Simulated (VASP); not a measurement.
A run of VASP 6.6.1 is set up as follows.

Contents of INCAR:

```
  ALGO = Normal
  EDIFF = 1E-8
  ENCUT = 520
  GGA = CA
  IBRION = 8
  ISIF = 2
  ISMEAR = -1
  LASPH = True
  LCHARG = False
  LREAL = False
  LWAVE = False
  NELM = 60
  NSW = 1
  PREC = Accurate
  SIGMA = 0.15
```

KPOINTS

```
k-points
0
Gamma
  16 16 16
```

Contents of POSCAR:

```
MnV
1.0
    2.8044622534      0.0000000000      0.0000000000
    0.0000000000      2.8044622534      0.0000000000
    0.0000000000      0.0000000000      2.8044622534
Mn V
1 1
Direct
    0.0000000000      0.0000000000      0.0000000000
    0.5000000000      0.5000000000      0.5000000000
```

Potentials or basis: VASP PAW LDA potentials, release 64 (Mn_pv, V_sv).

Command:

```bash
$ cat potpaw_LDA.64/Mn_pv/POTCAR potpaw_LDA.64/V_sv/POTCAR > POTCAR
$ mpirun -np 1 vasp_std > vasp.out
```

**Question.** What does it give for the highest phonon frequency at Γ?

**Answer.** 264 cm⁻¹.

Phonon frequencies in cm⁻¹ (negative: imaginary):
```tsv
q point	frequencies
(0.000, 0.000, 0.000)	0 0 0 264 264 264
```

Caveat: the cell stands under pressure or tension, which shifts response properties; the run has no spin polarisation. Spin polarisation is off, so any magnetic state and its effect on volume and gap are missing.

Timing: the LDA phonon run behind this took 7.4 min of wall time on one MPI rank of Intel Xeon 8259CL. The host was shared with other jobs, which can slow a run.
